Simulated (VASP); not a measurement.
# Ni (Fd-3m) in VASP: further runs, part 2 of 3

VASP 6.6.1.

**3. Relaxation of cell and atoms, r2SCAN**

This run uses another cell than the first one, of 14.77 Å³/atom, 0.937 times its volume.

File POSCAR:

```
Ni
1.0
    0.0000000000      2.4534603088      2.4534603088
    2.4534603088      0.0000000000      2.4534603088
    2.4534603088      2.4534603088      0.0000000000
Ni
2
Direct
    0.1250000000      0.1250000000      0.1250000000
    0.8750000000      0.8750000000      0.8750000000
```

File INCAR.step1:

```
SYSTEM = Ni
ALGO = Normal
EDIFF = 1E-4
ENCUT = 600
GGA = PE
ISMEAR = -1
LASPH = .TRUE.
LCHARG = .FALSE.
LREAL = .FALSE.
LWAVE = .TRUE.
NELM = 80
PREC = Accurate
SIGMA = 0.1
```

File INCAR.step2:

```
SYSTEM = Ni
ALGO = Normal
EDIFF = 1E-6
EDIFFG = -0.01
ENCUT = 600
IBRION = 2
ISIF = 3
ISMEAR = -1
ISTART = 1
LASPH = .TRUE.
LCHARG = .FALSE.
LMIXTAU = .TRUE.
LREAL = .FALSE.
LWAVE = .FALSE.
METAGGA = R2SCAN
NELM = 80
NSW = 80
PREC = Accurate
SIGMA = 0.1
```

File KPOINTS:

```
k-points
0
G
  11 11 11
  0 0 0
```

Potentials or basis: VASP PAW PBE potentials, release 64 (Ni).

Started as:

```sh
$ cat potpaw_PBE.64/Ni/POTCAR > POTCAR
$ cp INCAR.step1 INCAR
$ mpirun -np 1 vasp_std > vasp.out
$ cp INCAR.step2 INCAR
$ mpirun -np 1 vasp_std > vasp.out
```

OUTCAR:

```text
SYSTEM = Ni
   EDIFF = 1E-6
   EDIFFG = -0.01
   ENCUT = 600
   IBRION = 2
   ISIF = 3
   ISMEAR = -1
   ISTART = 1
   LASPH = .TRUE.
   LREAL = .FALSE.
   METAGGA = R2SCAN
   NELM = 80
   NSW = 80
   PREC = Accurate

 ion  position               nearest neighbor table
   1  0.125  0.125  0.125-   2 2.12   2 2.12   2 2.12   2 2.12
   2  0.875  0.875  0.875-   1 2.12   1 2.12   1 2.12   1 2.12

  LATTYP: Found a face centered cubic cell.
 ALAT       =     4.9069206176

  Lattice vectors:

 A1 = (   0.0000000000,   2.4534603088,   2.4534603088)
 A2 = (   2.4534603088,   0.0000000000,   2.4534603088)
 A3 = (   2.4534603088,   2.4534603088,   0.0000000000)

Analysis of symmetry for initial positions (statically):
=====================================================================
 Subroutine PRICEL returns:
 Original cell was already a primitive cell.

 Routine SETGRP: Setting up the symmetry group for a
 face centered cubic supercell.

 Subroutine GETGRP returns: Found 48 space group operations
 (whereof 12 operations were pure point group operations)
 out of a pool of 48 trial point group operations.

The static configuration has the point symmetry D_3d.
 The point group associated with its full space group is O_h .

Analysis of symmetry for dynamics (positions and initial velocities):
=====================================================================
 Subroutine PRICEL returns:
 Original cell was already a primitive cell.

 Routine SETGRP: Setting up the symmetry group for a
 face centered cubic supercell.

 Subroutine GETGRP returns: Found 48 space group operations
 (whereof 12 operations were pure point group operations)
 out of a pool of 48 trial point group operations.

The dynamic configuration has the point symmetry D_3d.
 The point group associated with its full space group is O_h .

 Subroutine INISYM returns: Found 48 space group operations
 (whereof 12 operations are pure point group operations),
[... 129 lines left out ...]
  energy-cutoff  :      600.00
  volume of cell :       29.54
 maximum number of plane-waves:       998
   NGX = 13   NGY = 13   NGZ = 13

--------------------------------------- Ionic step        1  -------------------------------------------

 number of electron      20.0000015 magnetization

 Free energy of the ion-electron system (eV)
  ---------------------------------------------------
  ext. energy  EPLUGINS =         0.00000000
  ---------------------------------------------------
  free energy    TOTEN  =       -21.11492567 eV

  energy without entropy =      -20.91746178  energy(sigma->0) =      -21.01619373

------------------------ aborting loop because EDIFF is reached ----------------------------------------

  FORCE on cell =-STRESS in cart. coord.  units (eV):
  Direction    XX          YY          ZZ          XY          YZ          ZX
  --------------------------------------------------------------------------------------
  -------------------------------------------------------------------------------------
  Total        1.4399689      1.4399689      1.4399689     -0.0000000      0.0000000     -0.0000000
  in kB       78.1081916     78.1081916     78.1081916     -0.0000000      0.0000000     -0.0000000
  external PRESSURE =      78.1081916 kB  Pullay stress =       0.0000000 kB
[... 59 lines left out ...]
--------------------------------------- Ionic step        3  -------------------------------------------

 number of electron      19.9999990 magnetization

 Free energy of the ion-electron system (eV)
  ---------------------------------------------------
  ext. energy  EPLUGINS =         0.00000000
  ---------------------------------------------------
  free energy    TOTEN  =       -21.15971806 eV

  energy without entropy =      -20.95439867  energy(sigma->0) =      -21.05705836

 E-fermi :   4.8791     XC(G=0): -11.5900

 val. band max:        4.8769324386   @ k =   0.2727   0.1818   0.0909
 cond. band min:       4.8833257286   @ k =   0.1818   0.1818   0.0000
 fundamental gap:      0.0063932900
 Fermi energy:         4.8791305054

 k-point     1 :       0.0000    0.0000    0.0000
  band No.  band energies     occupation
      1      -1.9221      2.00000
      2       2.0195      2.00000
      3       2.0195      2.00000
      4       2.0809      2.00000
      5       2.0809      2.00000
      6       2.0809      2.00000
      7       3.7274      1.99998
      8       3.7274      1.99998
      9       3.7274      1.99998
     10       4.7639      1.52001
     11       4.7639      1.52001
     12      17.6840      0.00000
     13      17.6840      0.00000
     14      17.6841      0.00000
[... 377 lines left out ...]
      1      -0.3280      2.00000
      2       1.7125      2.00000
      3       2.0208      2.00000
      4       2.0837      2.00000
      5       2.3270      2.00000
      6       2.6523      2.00000
      7       3.2990      2.00000
      8       3.5094      2.00000
      9       4.1433      1.99873
     10       4.5123      1.95025
     11       4.8893      0.94944
     12      10.9429      0.00000
     13      11.1137      0.00000
     14      15.6823      0.00000

 [... further k-points ...]
[... 5 lines left out ...]
  --------------------------------------------------------------------------------------
  -------------------------------------------------------------------------------------
  Total       -0.0037022     -0.0037022     -0.0037022     -0.0000000     -0.0000000      0.0000000
  in kB       -0.1882909     -0.1882909     -0.1882909     -0.0000000     -0.0000000      0.0000000
  external PRESSURE =      -0.1882909 kB  Pullay stress =       0.0000000 kB
[... 17 lines left out ...]
  FREE ENERGIE OF THE ION-ELECTRON SYSTEM (eV)
  ---------------------------------------------------
  free  energy   TOTEN  =       -21.1597180597 eV

  energy  without entropy=      -20.9543986675  energy(sigma->0) =      -21.05705836

 reached required accuracy - stopping structural energy minimisation
```

OSZICAR.step1:

```text
N       E                     dE             d eps       ncg     rms          rms(c)
DAV:   1     0.100732670579E+03    0.10073E+03   -0.10488E+04  1576   0.212E+03
DAV:   2    -0.693561024140E+01   -0.10767E+03   -0.10233E+03  1574   0.298E+02
DAV:   3    -0.972520765678E+01   -0.27896E+01   -0.27262E+01  1730   0.698E+01
DAV:   4    -0.975443766096E+01   -0.29230E-01   -0.29224E-01  1916   0.611E+00
DAV:   5    -0.975500287683E+01   -0.56522E-03   -0.56521E-03  1780   0.758E-01    0.118E+01
DAV:   6    -0.935746083421E+01    0.39754E+00   -0.18741E+01  1622   0.797E+01    0.102E+01
DAV:   7    -0.837424598744E+01    0.98321E+00   -0.56674E+00  1616   0.385E+01    0.239E+00
DAV:   8    -0.835344527374E+01    0.20801E-01   -0.27136E-02  1810   0.209E+00    0.740E-01
DAV:   9    -0.835064161537E+01    0.28037E-02   -0.67072E-03  2144   0.118E+00    0.183E-01
DAV:  10    -0.835054535613E+01    0.96259E-04   -0.42381E-04  1522   0.303E-01
   1 F= -.83505454E+01 E0= -.82504633E+01  d E =-.200164E+00
```

Run time: 3.4 min. Hardware: 1 thread of Intel Xeon Platinum 8488C (Sapphire Rapids), shared host; peak memory 0.17 GiB.

What came out:

```
Free energy                            : -21.1597 eV
Relaxed volume                         : 15.75 Å³/atom
Relaxed cell                           : a = 3.545 Å, b = 3.545 Å, c = 3.545 Å, α = 60.00°, β = 60.00°, γ = 60.00°
Space group after relaxing (to 0.05 Å) : Fd-3m (No. 227)
Energy gained by relaxing              : 22.4 meV/atom
Ionic steps                            : 3
Pressure after relaxing                : 0.0 GPa
Band gap on the k mesh                 : zero (band 10 reaches 4.97 eV, above the bottom of band 11 at 4.65 eV)
```

The path:
| step | energy change (eV) | largest force (eV/Å) | pressure (GPa) | volume (Å³) |
| --- | --- | --- | --- | --- |
| 1 | 0.0000 | 0.0000 | 7.81 | 29.54 |
| 2 | -0.0308 | 0.0000 | -3.56 | 32.72 |
| 3 | -0.0448 | 0.0000 | -0.02 | 31.50 |

Final structure:
```
Ni
1.0
     0.00000    2.50671    2.50671
     2.50671    0.00000    2.50671
     2.50671    2.50671    0.00000
Ni
2
Direct
  0.12500 0.12500 0.12500
  0.87500 0.87500 0.87500
```

Levels at points of the mesh, in eV from the Fermi level:
```csv
k point,band 6,band 7,band 8,band 9,band 10,band 11,band 12,band 13,band 14
"(0.00, 0.00, 0.00)",-2.80,-1.15,-1.15,-1.15,-0.12,-0.12,12.80,12.80,12.80
```

Caveat: the PAW data sets were made with another functional, which shifts forces and pressure a little; the run has no spin polarisation. Spin polarisation is off, so any magnetic state and its effect on volume and gap are missing.

**4. Single point, r2SCAN, non-collinear spin, zero start, spin-orbit coupling**

File POSCAR:

```
Ni
1.0
    0.0000000000      2.5072019934      2.5072019934
    2.5072019934      0.0000000000      2.5072019934
    2.5072019934      2.5072019934      0.0000000000
Ni
2
Direct
    0.1250000000      0.1250000000      0.1250000000
    0.8750000000      0.8750000000      0.8750000000
```

File INCAR.step1:

```
PREC     = Accurate       # precision mode
ENCUT    = 520            # plane-wave cutoff, eV
ISMEAR   = -1             # smearing method
SIGMA    = 0.1            # smearing width, eV
LREAL    = F              # projectors in reciprocal space
LASPH    = T              # aspherical terms in the spheres
NELM     = 150            # most SCF steps
LNONCOLLINEAR= T              # non-collinear magnetism
MAGMOM   = 0 0 0 0 0 0    # initial moments
LSORBIT  = T              # spin-orbit coupling
GGA_COMPAT= F            
LMAXMIX  = 4              # l up to which the mixer works
NBANDS   = 32             # bands
GGA      = PE             # functional
ALGO     = Normal         # electronic algorithm
EDIFF    = 1E-4           # SCF threshold, eV
LWAVE    = T              # write WAVECAR
LCHARG   = F              # write CHGCAR
```

File INCAR.step2:

```
PREC     = Accurate       # precision mode
ENCUT    = 520            # plane-wave cutoff, eV
EDIFF    = 1E-6           # SCF threshold, eV
ISMEAR   = -1             # smearing method
SIGMA    = 0.1            # smearing width, eV
LREAL    = F              # projectors in reciprocal space
LASPH    = T              # aspherical terms in the spheres
NELM     = 150            # most SCF steps
ALGO     = Normal         # electronic algorithm
ISIF     = 2              # what is computed and relaxed
LWAVE    = F              # write WAVECAR
LCHARG   = T              # write CHGCAR
LNONCOLLINEAR= T              # non-collinear magnetism
MAGMOM   = 0 0 0 0 0 0    # initial moments
LORBIT   = 11             # projections on sites
LSORBIT  = T              # spin-orbit coupling
GGA_COMPAT= F            
LORBMOM  = T            
LMAXMIX  = 4              # l up to which the mixer works
METAGGA  = R2SCAN         # meta-GGA
LMIXTAU  = T            
LVHAR    = T            
NBANDS   = 32             # bands
ISTART   = 1
```

File KPOINTS:

```
Automatic mesh
0
Gamma
  11 11 11
```

Potentials or basis: VASP PAW PBE potentials, release 64 (Ni).

Started as:

```sh
$ cat potpaw_PBE.64/Ni/POTCAR > POTCAR
$ cp INCAR.step1 INCAR
$ mpirun -np 1 vasp_ncl > vasp.out
$ cp INCAR.step2 INCAR
$ mpirun -np 1 vasp_ncl > vasp.out
```

OUTCAR:

```text
PREC = Accurate
   ENCUT = 520
   EDIFF = 1E-6
   ISMEAR = -1
   LREAL = F
   LASPH = T
   NELM = 150
   ISIF = 2
   LNONCOLLINEAR = T
   LORBIT = 11
   LSORBIT = T
   METAGGA = R2SCAN
   ISTART = 1

 ion  position               nearest neighbor table
   1  0.125  0.125  0.125-   2 2.17   2 2.17   2 2.17   2 2.17
   2  0.875  0.875  0.875-   1 2.17   1 2.17   1 2.17   1 2.17

  LATTYP: Found a face centered cubic cell.
 ALAT       =     5.0144039868

  Lattice vectors:

 A1 = (   0.0000000000,   2.5072019934,   2.5072019934)
[... 1137 lines left out ...]
    -0.0001927    -0.0001927    -0.0018642     0.0000000    -0.0006214
    -0.0024856    -0.0006214     0.0000000    -0.0006214     0.0000000
 l=   3
     0.0000000     0.0000000     0.0000000     0.0000000     0.0000000     0.0000000     0.0000000
     0.0000000     0.0000000     0.0000000     0.0000000     0.0000000     0.0000000     0.0000000
     0.0000000     0.0000000     0.0000000     0.0000000     0.0000000     0.0000000     0.0000000
     0.0000000     0.0000000     0.0000000     0.0000000     0.0000000     0.0000000     0.0000000
     0.0000000     0.0000000     0.0000000     0.0000000     0.0000000     0.0000000     0.0000000
     0.0000000     0.0000000     0.0000000     0.0000000     0.0000000     0.0000000     0.0000000
     0.0000000     0.0000000     0.0000000     0.0000000     0.0000000     0.0000000     0.0000000

 total charge

# of ion       s       p       d       tot
------------------------------------------
    1        0.564   0.377   8.388   9.330
    2        0.564   0.377   8.388   9.330
--------------------------------------------------
tot          1.128   0.755  16.777  18.659

 magnetization (x)

# of ion       s       p       d       tot
------------------------------------------
    1        0.000   0.000   0.000   0.000
    2        0.000   0.000   0.000   0.000
--------------------------------------------------
tot          0.000   0.000   0.000   0.000

 magnetization (y)

# of ion       s       p       d       tot
------------------------------------------
    1       -0.000   0.000   0.000  -0.000
    2        0.000   0.000   0.000   0.000
--------------------------------------------------
tot          0.000   0.000   0.000   0.000

 magnetization (z)

# of ion       s       p       d       tot
------------------------------------------
    1       -0.000   0.000   0.000  -0.000
    2        0.000   0.000   0.000   0.000
--------------------------------------------------
tot          0.000   0.000   0.000   0.000
```

OSZICAR.step1:

```text
N       E                     dE             d eps       ncg     rms          rms(c)
DAV:   1     0.127273169606E+03    0.12727E+03   -0.89200E+03  3584   0.164E+03
DAV:   2    -0.190051242346E+01   -0.12917E+03   -0.12183E+03  3664   0.306E+02
DAV:   3    -0.978194325134E+01   -0.78814E+01   -0.75740E+01  4096   0.100E+02
DAV:   4    -0.989746800998E+01   -0.11552E+00   -0.11543E+00  3960   0.121E+01
DAV:   5    -0.990130504436E+01   -0.38370E-02   -0.38369E-02  5248   0.167E+00    0.115E+01
DAV:   6    -0.966632959488E+01    0.23498E+00   -0.14472E+01  4104   0.720E+01    0.112E+01
DAV:   7    -0.849763836528E+01    0.11687E+01   -0.56213E+00  4104   0.369E+01    0.202E+00
DAV:   8    -0.848308853024E+01    0.14550E-01   -0.36412E-02  3944   0.183E+00    0.776E-01
DAV:   9    -0.847959183809E+01    0.34967E-02   -0.36313E-03  5288   0.790E-01    0.231E-01
DAV:  10    -0.847961089199E+01   -0.19054E-04   -0.41247E-04  3952   0.225E-01
   1 F= -.84796109E+01 E0= -.83760622E+01  d E =-.207097E+00  mag=    -0.0000     0.0000    -0.0000
```

Wall time 8.4 min (1 thread of Intel Xeon Platinum 8488C (Sapphire Rapids), shared host); peak memory 0.33 GiB.

What came out:

```
Free energy                                           : -21.1789 eV
Pressure                                              : 0.2 GPa
Net moment                                            : 0.00 μB per cell
Valence electrons inside the program's atomic spheres : Ni 9.33
```

Moments on the atoms (μB; x, y, z):
```
Ni  0.00 0.00 0.00
Ni  0.00 0.00 0.00
```

Caveat: the PAW data sets were made with another functional, which shifts forces and pressure a little.

(Continued in part 3 of 3.)
